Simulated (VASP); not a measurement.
# BeB15N15 (a cell with a defect) in VASP: further runs, part 2 of 2

VASP 6.6.1. The steps go on from the part before.

### 4 Relaxation of the atoms, PBE, collinear spin

Input file INCAR:

```
ALGO = Normal ; EDIFF = 1E-7
EDIFFG = -0.03 ; ENCUT = 520
GGA = PE ; IBRION = 2
ISIF = 2 ; ISMEAR = 0
ISPIN = 2 ; LASPH = T
LCHARG = F ; LORBIT = 11
LREAL = Auto ; LWAVE = F
MAGMOM = 0.05 0.01 0.01 0.05 0.01 0.01 0.01 0.01 0.01 0 0.01 0.05 0.01 0 0.01 0.04 0.01 0.02 0.04 0.03 0.08 0.17 0.04 0.08 0.08 0.02 0.04 0.03 0.01 0.03 0.04 ; NELECT = 120.0
NELM = 150 ; NSW = 100
NUPDOWN = 2.0 ; PREC = Accurate
SIGMA = 0.01
```

Input file KPOINTS:

```
Automatic mesh
0
Gamma
  1 1 1
  0.25 0.25 0.25
```

Input file POSCAR:

```
BeB15N15
1.0
   -3.6241103800      3.6241103800     -3.6241103800
    3.6241103800      3.6241103800      3.6241103800
    3.6241103800     -3.6241103800     -3.6241103800
B Be N
15 1 15
Direct
    0.0000000000      0.0000000000      0.0000000000
    0.0000000000      0.2500000000      0.7500000000
    0.0000000000      0.5000000000      0.5000000000
    0.0000000000      0.7500000000      0.2500000000
    0.2500000000      0.0000000000      0.7500000000
    0.2500000000      0.5000000000      0.2500000000
    0.2500000000      0.7500000000      0.0000000000
    0.5000000000      0.0000000000      0.5000000000
    0.5000000000      0.2500000000      0.2500000000
    0.5000000000      0.5000000000      0.0000000000
    0.5000000000      0.7500000000      0.7500000000
    0.7500000000      0.0000000000      0.2500000000
    0.7500000000      0.2500000000      0.0000000000
    0.7500000000      0.5000000000      0.7500000000
    0.7500000000      0.7500000000      0.5000000000
    0.2500000000      0.2500000000      0.5000000000
    0.0000000000      0.2500000000      0.0000000000
    0.0000000000      0.5000000000      0.7500000000
    0.0000000000      0.7500000000      0.5000000000
    0.2500000000      0.0000000000      0.0000000000
    0.2500000000      0.2500000000      0.7500000000
    0.2500000000      0.5000000000      0.5000000000
    0.2500000000      0.7500000000      0.2500000000
    0.5000000000      0.0000000000      0.7500000000
    0.5000000000      0.2500000000      0.5000000000
    0.5000000000      0.5000000000      0.2500000000
    0.5000000000      0.7500000000      0.0000000000
    0.7500000000      0.0000000000      0.5000000000
    0.7500000000      0.2500000000      0.2500000000
    0.7500000000      0.5000000000      0.0000000000
    0.7500000000      0.7500000000      0.7500000000
```

Started as:

```
$ cat potpaw_PBE.64/B/POTCAR potpaw_PBE.64/Be/POTCAR potpaw_PBE.64/N/POTCAR > POTCAR
$ mpirun -np 1 vasp_std > vasp.out
```

Run time: 20 min. Hardware: 1 thread of Intel Xeon 6975P-C (Granite Rapids), shared host; peak memory 0.42 GiB.

Results (log left out):

- Free energy: -276.1178 eV
- Energy gained by relaxing: 64.9 meV/atom
- Ionic steps: 24
- Largest force after relaxing: 0.025 eV/Å
- Net moment: 2.00 μB per cell
- Site moments: B +0.08, +0.02, +0.01 (each value once); Be +0.11; N +0.05, +0.06, +0.02, +0.15, +0.01, +0.03 (each value once) μB
- Valence electrons inside the program's atomic spheres: B 2.00, 1.98, 1.99 (each value once); Be 1.33; N 3.94, 3.96, 3.95, 3.98, 3.97 (each value once)

Forces on the atoms (eV/Å):
```
B   -0.002 -0.001  0.004
B    0.000 -0.004  0.000
B    0.001 -0.002  0.004
B    0.002  0.002  0.000
B   -0.001 -0.001 -0.001
B   -0.002  0.001  0.004
B   -0.004  0.000  0.006
B   -0.001 -0.001 -0.001
B   -0.004  0.000  0.000
B    0.000 -0.001 -0.006
B   -0.001 -0.001  0.003
B   -0.001 -0.002  0.004
B    0.001  0.001  0.001
B   -0.001  0.000 -0.006
B    0.000 -0.004  0.006
Be   0.011  0.011 -0.019
N   -0.005  0.002  0.003
N    0.001  0.000  0.001
N   -0.003 -0.001 -0.004
N   -0.001 -0.001  0.006
N   -0.001  0.005 -0.003
N   -0.001 -0.001  0.000
N   -0.001 -0.003 -0.004
N    0.002  0.002  0.002
N    0.005 -0.001 -0.003
N    0.000  0.001  0.001
N    0.002  0.003  0.000
N   -0.001 -0.001  0.006
N    0.002 -0.005  0.003
N    0.001  0.001 -0.006
N    0.003  0.002  0.000
```

The path:
```csv
step,energy change (eV),largest force (eV/Å),pressure (GPa)
1,0.0000,3.0359,-18.19
2,-0.8074,2.2578,-14.45
3,-1.0538,2.8193,-15.88
4,-1.0947,2.1026,-11.59
5,-1.4708,1.3180,-13.85
6,-1.8612,0.6703,-13.55
7,-1.8614,0.6444,-13.57
8,-1.9283,0.5373,-12.86
9,-1.9346,0.3707,-13.05
10,-1.9651,0.7773,-12.75
11,-1.9695,0.7447,-12.57
12,-1.9770,0.6043,-12.47
13,-1.9794,0.4833,-12.38
14,-1.9878,0.3897,-12.41
15,-2.0036,0.1959,-12.48
16,-1.9915,0.4600,-12.55
17,-2.0061,0.1442,-12.51
18,-2.0078,0.1084,-12.53
19,-2.0100,0.1451,-12.59
20,-2.0108,0.0908,-12.60
21,-2.0115,0.0400,-12.62
22,-2.0117,0.0348,-12.63
23,-2.0117,0.0306,-12.63
24,-2.0118,0.0250,-12.63
```

Final structure:
```cif
data_structure
_symmetry_space_group_name_H-M 'P 1'
_symmetry_Int_Tables_number 1
_cell_length_a 6.2771
_cell_length_b 6.2771
_cell_length_c 6.2771
_cell_angle_alpha 109.471
_cell_angle_beta 109.471
_cell_angle_gamma 109.471
_cell_volume 190.40
loop_
_atom_site_label
_atom_site_type_symbol
_atom_site_fract_x
_atom_site_fract_y
_atom_site_fract_z
_atom_site_occupancy
B1 B 0.99933 0.99903 0.96488 1
B2 B 0.00050 0.25141 0.74590 1
B3 B 0.00122 0.49994 0.49992 1
B4 B 0.00046 0.71583 0.25046 1
B5 B 0.25237 0.00144 0.74900 1
B6 B 0.24992 0.49994 0.25122 1
B7 B 0.24577 0.74977 0.99979 1
B8 B 0.49900 0.00144 0.50237 1
B9 B 0.49590 0.25141 0.25050 1
B10 B 0.49977 0.50101 0.00083 1
B11 B 0.49870 0.75256 0.74870 1
B12 B 0.71488 0.99903 0.24933 1
B13 B 0.74717 0.24521 0.99717 1
B14 B 0.75083 0.50101 0.74977 1
B15 B 0.74979 0.74977 0.49577 1
Be1 Be 0.25550 0.26083 0.50550 1
N1 N 0.99999 0.24839 0.00304 1
N2 N 0.00494 0.50101 0.75115 1
N3 N 0.99967 0.75294 0.49866 1
N4 N 0.24840 0.99904 0.00364 1
N5 N 0.25275 0.24929 0.76614 1
N6 N 0.25025 0.51107 0.50025 1
N7 N 0.24866 0.75294 0.24967 1
N8 N 0.50155 0.00188 0.75155 1
N9 N 0.51614 0.24929 0.50275 1
N10 N 0.50115 0.50101 0.25494 1
N11 N 0.50345 0.75170 0.00237 1
N12 N 0.75364 0.99904 0.49840 1
N13 N 0.75304 0.24839 0.24999 1
N14 N 0.75291 0.50264 0.00291 1
N15 N 0.75237 0.75170 0.75345 1
```

Caveat: the k points lie up to 1.23 Å⁻¹ apart, too coarse for converged energies, forces and pressures; the cell carries a net charge on a neutralising background, which shifts energy and pressure; the cell is charged against a uniform background, so pressure and absolute levels hang on convention; the total moment is fixed, so each spin has its own Fermi level and the state may be an excited one.
